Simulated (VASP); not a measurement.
# Al4Ru (Cm) in VASP: single point with r2SCAN

Aim: the single point of Al4Ru with r2SCAN.

All numbers are computed with VASP 6.6.1; they aren't measurements. Logs are shortened: lines on timing, memory, paths and dates and some standing lists are left out, and cuts for length are marked.

**1. The cell of the first run**

The structure is monoclinic, space group Cm (No. 8). The conventional cell has a = 5.129 Å, b = 17.316 Å, c = 5.082 Å, α = 90.00°, β = 100.36°, γ = 90.00°. Ru (site symmetry 1) has 11 Al at 2.45 to 2.78 Å and 1 Ru at 3.27 Å within 3.3 Å. Ru (site symmetry m) has 10 Al at 2.46 to 2.78 Å and 2 Ru at 3.27 Å within 3.3 Å. Within 3.5 Å of Al (site symmetry m) lie 4 Ru at 2.58 to 2.78 Å and 11 Al at 2.65 to 3.49 Å. Within 3.5 Å of Al (site symmetry m) lie 4 Ru at 2.59 to 2.77 Å and 11 Al at 2.63 to 3.49 Å. Al (site symmetry 1) has 3 Ru at 2.56 to 2.71 Å and 11 Al at 2.65 to 3.55 Å within 3.6 Å. Within 3.4 Å of Al (site symmetry 1) lie 3 Ru at 2.58 to 2.72 Å and 10 Al at 2.63 to 3.26 Å. Within 3.2 Å of Al (site symmetry 1) lie 2 Ru at 2.45 to 2.46 Å and 10 Al at 2.65 to 3.09 Å. Al (site symmetry 1) has 12 Al at 2.61 to 3.60 Å and 2 Ru at 2.62 to 2.74 Å within 3.6 Å.

**2. Single point, r2SCAN**

POSCAR reads:

```
Al4Ru
1.0
    5.1287770000      0.0000000000      0.0000000000
    2.5643880000     -8.6581800000      0.0000000000
    0.9137110000      0.0000000000     -4.9995280000
Ru Al
3 12
Direct
    0.2885500000      0.2735000000      0.1911000000
    0.5620500000      0.7265000000      0.1911000000
    0.7728000000      0.0000000000      0.8505000000
    0.2655000000      0.0000000000      0.0048000000
    0.6177000000      0.0000000000      0.3647000000
    0.8149000000      0.2366000000      0.0771000000
    0.0515000000      0.7634000000      0.0771000000
    0.4526000000      0.2454000000      0.6757000000
    0.6980000000      0.7546000000      0.6757000000
    0.0236000000      0.1530000000      0.5442000000
    0.1766000000      0.8470000000      0.5442000000
    0.8379000000      0.4672000000      0.4379000000
    0.3051000000      0.5328000000      0.4379000000
    0.9929000000      0.4924000000      0.9240000000
    0.4853000000      0.5076000000      0.9240000000
```

INCAR.step1 reads:

```
SYSTEM = Al4Ru
  ALGO = Normal
  EDIFF = 1E-4
  ENCUT = 520
  GGA = PE
  ISMEAR = -1
  LASPH = .TRUE.
  LCHARG = .FALSE.
  LREAL = Auto
  LWAVE = .TRUE.
  NBANDS = 52
  NELM = 80
  PREC = Accurate
  SIGMA = 0.0388
```

INCAR.step2 reads:

```
SYSTEM = Al4Ru
  ALGO = Normal
  EDIFF = 1E-7
  ENCUT = 520
  ISIF = 2
  ISMEAR = -1
  ISTART = 1
  LASPH = .TRUE.
  LCHARG = .TRUE.
  LELF = .TRUE.
  LMIXTAU = .TRUE.
  LREAL = Auto
  LVHAR = .TRUE.
  LWAVE = .FALSE.
  METAGGA = R2SCAN
  NBANDS = 52
  NELM = 80
  PREC = Accurate
  SIGMA = 0.0388
```

KPOINTS reads:

```
k-points
0
G
  4 4 4
  0 0 0
```

Potentials or basis: VASP PAW PBE potentials, release 64 (Ru_pv, Al).

Run with:

```
$ cat potpaw_PBE.64/Ru_pv/POTCAR potpaw_PBE.64/Al/POTCAR > POTCAR
$ cp INCAR.step1 INCAR
$ mpirun -np 1 vasp_std > vasp.out
$ cp INCAR.step2 INCAR
$ mpirun -np 1 vasp_std > vasp.out
```

OUTCAR:

```text
SYSTEM = Al4Ru
   EDIFF = 1E-7
   ENCUT = 520
   ISIF = 2
   ISMEAR = -1
   ISTART = 1
   LASPH = .TRUE.
   LREAL = Auto
   METAGGA = R2SCAN
   NELM = 80
   PREC = Accurate

 ion  position               nearest neighbor table
   1  0.289  0.273  0.191-  10 2.45   6 2.58   8 2.61  14 2.61  12 2.62   6 2.71   8 2.72   4 2.73
                            13 2.74   5 2.77  15 2.78   3 3.27
   2  0.562  0.727  0.191-  11 2.45   7 2.58   9 2.61  15 2.61  13 2.62   7 2.71   9 2.72   4 2.73
                            12 2.74   5 2.77  14 2.78   3 3.27
   3  0.773  0.000  0.850-  10 2.46  11 2.46   6 2.56   7 2.56   4 2.58   9 2.58   8 2.58   5 2.59
                             5 2.73   4 2.78   2 3.27   1 3.27
   4  0.266  0.000  0.005-   3 2.58   7 2.65   6 2.65   1 2.73   2 2.73   3 2.78   5 2.79  11 2.94
                            10 2.94   8 2.98   9 2.98  11 3.03  10 3.03
   5  0.618  0.000  0.365-   3 2.59   8 2.63   9 2.63   3 2.73   2 2.77   1 2.77   4 2.79   6 2.85
                             7 2.85  11 2.96  10 2.96  10 3.09  11 3.09
   6  0.815  0.237  0.077-   3 2.56   1 2.58   4 2.65   1 2.71  15 2.72  14 2.74  10 2.76  10 2.79
                             5 2.85  12 2.88   8 2.98   8 3.26
   7  0.051  0.763  0.077-   3 2.56   2 2.58   4 2.65   2 2.71  14 2.72  15 2.74  11 2.76  11 2.79
                             5 2.85  13 2.88   9 2.98   9 3.26
   8  0.453  0.245  0.676-   3 2.58   1 2.61   5 2.63   1 2.72  10 2.76  13 2.77  10 2.77  15 2.80
                            14 2.89   4 2.98   6 2.98  12 3.24   6 3.26
   9  0.698  0.755  0.676-   3 2.58   2 2.61   5 2.63   2 2.72  11 2.76  12 2.77  11 2.77  14 2.80
                            15 2.89   4 2.98   7 2.98  13 3.24   7 3.26
  10  0.024  0.153  0.544-   1 2.45   3 2.46  11 2.65   8 2.76   6 2.76   8 2.77  12 2.78   6 2.79
                             4 2.94   5 2.96   4 3.03   5 3.09
  11  0.177  0.847  0.544-   2 2.45   3 2.46  10 2.65   9 2.76   7 2.76   9 2.77  13 2.78   7 2.79
                             4 2.94   5 2.96   4 3.03   5 3.09
  12  0.838  0.467  0.438-  14 2.61   1 2.62  13 2.63  13 2.63   2 2.74  15 2.76  14 2.77   9 2.77
                            10 2.78   6 2.88   8 3.24
  13  0.305  0.533  0.438-  15 2.61   2 2.62  12 2.63  12 2.63   1 2.74  14 2.76  15 2.77   8 2.77
                            11 2.78   7 2.88   9 3.24
  14  0.993  0.492  0.924-  15 2.57  15 2.57  12 2.61   1 2.61   7 2.72   6 2.74  13 2.76  12 2.77
                             2 2.78   9 2.80   8 2.89
  15  0.485  0.508  0.924-  14 2.57  14 2.57  13 2.61   2 2.61   6 2.72   7 2.74  12 2.76  13 2.77
                             1 2.78   8 2.80   9 2.89

  LATTYP: Found a base centered monoclinic cell.
 ALAT       =     5.1287770000
 B/A-ratio  =     3.3763136904
 C/A-ratio  =     0.9909451835
 COS(beta)  =    -0.1797816682

  Lattice vectors:

 A1 = (  -2.5643890000,  -8.6581800000,   0.0000000000)
 A2 = (  -2.5643880000,   8.6581800000,   0.0000000000)
 A3 = (   0.9137110000,   0.0000000000,  -4.9995280000)

Analysis of symmetry for initial positions (statically):
=====================================================================
 Subroutine PRICEL returns:
 Original cell was already a primitive cell.

 Routine SETGRP: Setting up the symmetry group for a
 base centered monoclinic supercell.

 Subroutine GETGRP returns: Found  2 space group operations
 (whereof  2 operations were pure point group operations)
 out of a pool of  4 trial point group operations.

The static configuration has the point symmetry C_1h.

Analysis of symmetry for dynamics (positions and initial velocities):
=====================================================================
 Subroutine PRICEL returns:
 Original cell was already a primitive cell.

 Routine SETGRP: Setting up the symmetry group for a
 base centered monoclinic supercell.

 Subroutine GETGRP returns: Found  2 space group operations
 (whereof  2 operations were pure point group operations)
 out of a pool of  4 trial point group operations.

The dynamic configuration has the point symmetry C_1h.

 Subroutine INISYM returns: Found  2 space group operations
 (whereof  2 operations are pure point group operations),
 and found     1 'primitive' translations

----------------------------------------------------------------------------------------

[... 61 lines left out ...]

  Length of vectors
     0.051612281  0.028874429  0.050004720

  Shift w.r.t. Gamma in fractional coordinates (k-lattice)
     0.000000000  0.000000000  0.000000000

 Subroutine IBZKPT returns following result:
 ===========================================

 Found     24 irreducible k-points:

 Following reciprocal coordinates:
            Coordinates               Weight
  0.000000  0.000000  0.000000      1.000000
  0.250000  0.000000  0.000000      4.000000
  0.500000  0.000000  0.000000      2.000000
  0.000000  0.250000  0.000000      2.000000
  0.500000  0.250000  0.000000      2.000000
 -0.250000  0.250000 -0.000000      4.000000
[... 16 lines left out ...]
 -0.250000  0.250000  0.500000      4.000000
  0.000000  0.500000  0.500000      1.000000
   k-points           NKPTS =     24   k-points in BZ     NKDIM =     24   number of bands    NBANDS=     52
   number of dos      NEDOS =    301   number of ions     NIONS =     15
   total plane-waves  NPLWV = 112000
   dimension x,y,z NGX =    40 NGY =   70 NGZ =   40
   dimension x,y,z NGXF=    80 NGYF=  140 NGZF=   80
   ions per type =               3  12
   NGX,Y,Z   is equivalent  to a cutoff of  12.97, 12.89, 13.08 a.u.
   NGXF,Y,Z  is equivalent  to a cutoff of  25.93, 25.77, 26.17 a.u.
 SYSTEM =  Al4Ru
   PREC   = accura    normal or accurate (medium, high low for compatibility)
   ISTART =      1    job   : 0-new  1-cont  2-samecut
   ICHARG =      0    charge: 1-file 2-atom 10-const
   ISPIN  =      1    spin polarized calculation?
   LNONCOLLINEAR =      F non collinear calculations
   LSORBIT =      F    spin-orbit coupling
   LASPH  =      T    aspherical Exc in radial PAW
   ENCUT  =  520.0 eV  38.22 Ry    6.18 a.u.   9.54 16.79  9.45*2*pi/ulx,y,z
   NELM   =     80;   NELMIN=  2; NELMDL=  0     # of ELM steps
   EDIFF  = 0.1E-06   stopping-criterion for ELM
   LREAL  =      T    real-space projection
   EDIFFG = 0.1E-05   stopping-criterion for IOM
   NSW    =      0    number of steps for IOM
   IBRION =     -1    ionic relax: 0-MD 1-quasi-New 2-CG
   NFREE  =      0    steps in history (QN), initial steepest desc. (CG)
   ISIF   =      2    stress and relaxation
   ISYM   =      2    0-nonsym 1-usesym 2-fastsym
   POTIM  = 0.5000    time-step for ionic-motion
   TEBEG  =    0.0;   TEEND  =   0.0 temperature during run
   PSTRESS=    0.0 pullay stress
   NELECT =      78.0000    total number of electrons
   NUPDOWN=      -1.0000    fix difference up-down
   EMIN   =  10.00;   EMAX   =-10.00  energy-range for DOS
   EFERMI =   0.00;   METHOD = LEGACY
   ISMEAR =    -1;   SIGMA  =   0.04  broadening in eV -4-tet -1-fermi 0-gaus
   EFERMI_NEDOS =   21; number of points for ismear=-14 and -15
   IALGO  =     38    algorithm
   IMIX   =      4    mixing-type and parameters
     AMIX     =   0.40;   BMIX     =  1.00
     AMIX_MAG =   1.60;   BMIX_MAG =  1.00
  volume/ion in A,a.u.               =      14.80        99.88
  Fermi-wavevector in a.u.,A,eV,Ry     =   1.155181  2.182975 18.156189  1.334442
  Thomas-Fermi vector in A             =   2.291811
   LORBIT       =      0    0 simple, 1 ext, 2 COOP (PROOUT), +10 PAW based schemes
   METAGGA = R2SCAN    functional components
   LHFCALC =     F    Hartree Fock is set to
   AEXX    =    0.0000 exact exchange contribution
   IVDW    =     0    specifies the selected vdW correction
   LEPSILON=     F    determine dielectric tensor
   LRPA    =     F    only Hartree local field effects (RPA)
 non-spin polarized calculation
  energy-cutoff  :      520.00
  volume of cell :      222.01
 maximum number of plane-waves:      6019
 NGX is ok and might be reduce to    40

 number of electron      78.0000003 magnetization

 Free energy of the ion-electron system (eV)
  ---------------------------------------------------
  ext. energy  EPLUGINS =         0.00000000
  ---------------------------------------------------
  free energy    TOTEN  =      -163.60387708 eV

  energy without entropy =     -163.57748601  energy(sigma->0) =     -163.59068154

 E-fermi :   9.7161     XC(G=0): -11.9805

 val. band max:        9.7140932204   @ k =   0.0000   0.0000   0.2500
 cond. band min:       9.7215839811   @ k =   0.0000   0.5000   0.0000
 fundamental gap:      0.0074907607
 Fermi energy:         9.7161167996

 k-point     1 :       0.0000    0.0000    0.0000
  band No.  band energies     occupation
      1     -34.4087      2.00000
      2     -34.4043      2.00000
      3     -34.3796      2.00000
      4     -34.3757      2.00000
      5     -34.3389      2.00000
      6     -34.3375      2.00000
[... 1285 lines left out ...]
     50      12.9726      0.00000
     51      13.2310      0.00000
 [bands above 51 left out]

------------------------ aborting loop because EDIFF is reached ----------------------------------------

  FORCE on cell =-STRESS in cart. coord.  units (eV):
  Direction    XX          YY          ZZ          XY          YZ          ZX
  --------------------------------------------------------------------------------------
  -------------------------------------------------------------------------------------
  Total        1.9413320      1.7355746      0.3415731      0.0000001      0.0000000     -0.0308046
  in kB       14.0100914     12.5251936      2.4650445      0.0000007      0.0000000     -0.2223091
  external PRESSURE =       9.6667765 kB  Pullay stress =       0.0000000 kB

 VOLUME and BASIS-vectors are now :
 -----------------------------------------------------------------------------
  energy-cutoff  :      520.00
  volume of cell :      222.01
      direct lattice vectors                 reciprocal lattice vectors
     5.128777000  0.000000000  0.000000000     0.194978257  0.057748846  0.035634119
     2.564388000 -8.658180000  0.000000000     0.000000000 -0.115497714  0.000000000
     0.913711000  0.000000000 -4.999528000     0.000000000  0.000000000 -0.200018882

 POSITION                                       TOTAL-FORCE (eV/Angst)
 -----------------------------------------------------------------------------------
      2.35588     -2.36801     -0.95541        -0.085733     -0.580733      0.005109
      4.92027     -6.29017     -0.95541        -0.085733      0.580733      0.005109
      4.74063      0.00000     -4.25210         0.147955      0.000000     -0.170135
      1.36608      0.00000     -0.02400         0.146925      0.000000      0.034181
      3.50128      0.00000     -1.82333        -0.096819      0.000000      0.032689
      4.85662     -2.04853     -0.38546        -0.041203     -0.429034     -0.196776
      2.29223     -6.60965     -0.38546        -0.041203      0.429034     -0.196776
      3.56798     -2.12472     -3.37818         0.102122     -0.463622      0.159084
      6.13237     -6.53346     -3.37818         0.102122      0.463622      0.159084
      1.01063     -1.32470     -2.72074        -0.044302     -0.037362      0.165579
      3.57502     -7.33348     -2.72074        -0.044302      0.037362      0.165579
      5.89560     -4.04510     -2.18929        -0.046136      0.140980     -0.434223
      3.33121     -4.61308     -2.18929        -0.046136     -0.140980     -0.434223
      7.19934     -4.26329     -4.61956         0.016223     -0.140768      0.352860
      4.63495     -4.39489     -4.61956         0.016223      0.140768      0.352860
 -----------------------------------------------------------------------------------
    total drift:                                0.000522     -0.000083     -0.000328

  FREE ENERGIE OF THE ION-ELECTRON SYSTEM (eV)
  ---------------------------------------------------
  free  energy   TOTEN  =      -163.6038770755 eV

  energy  without entropy=     -163.5774860141  energy(sigma->0) =     -163.59068154
```

Run time: 37 min. Hardware: 1 thread of AMD EPYC 7R13, shared host; peak memory 0.45 GiB.

Results:

| Property | Result |
| --- | --- |
| Free energy | -163.6039 eV |
| Pressure | 1.0 GPa |
| Largest force | 0.587 eV/Å |
| Band gap on the k mesh | zero (bands 39 and 40 overlap by 0.58 eV) |

Forces on the atoms (eV/Å):
```
Ru  -0.086 -0.581  0.005
Ru  -0.086  0.581  0.005
Ru   0.148  0.000 -0.170
Al   0.147  0.000  0.034
Al  -0.097  0.000  0.033
Al  -0.041 -0.429 -0.197
Al  -0.041  0.429 -0.197
Al   0.102 -0.464  0.159
Al   0.102  0.464  0.159
Al  -0.044 -0.037  0.166
Al  -0.044  0.037  0.166
Al  -0.046  0.141 -0.434
Al  -0.046 -0.141 -0.434
Al   0.016 -0.141  0.353
Al   0.016  0.141  0.353
```

Caveat: the PAW data sets were made with another functional, which shifts forces and pressure a little.
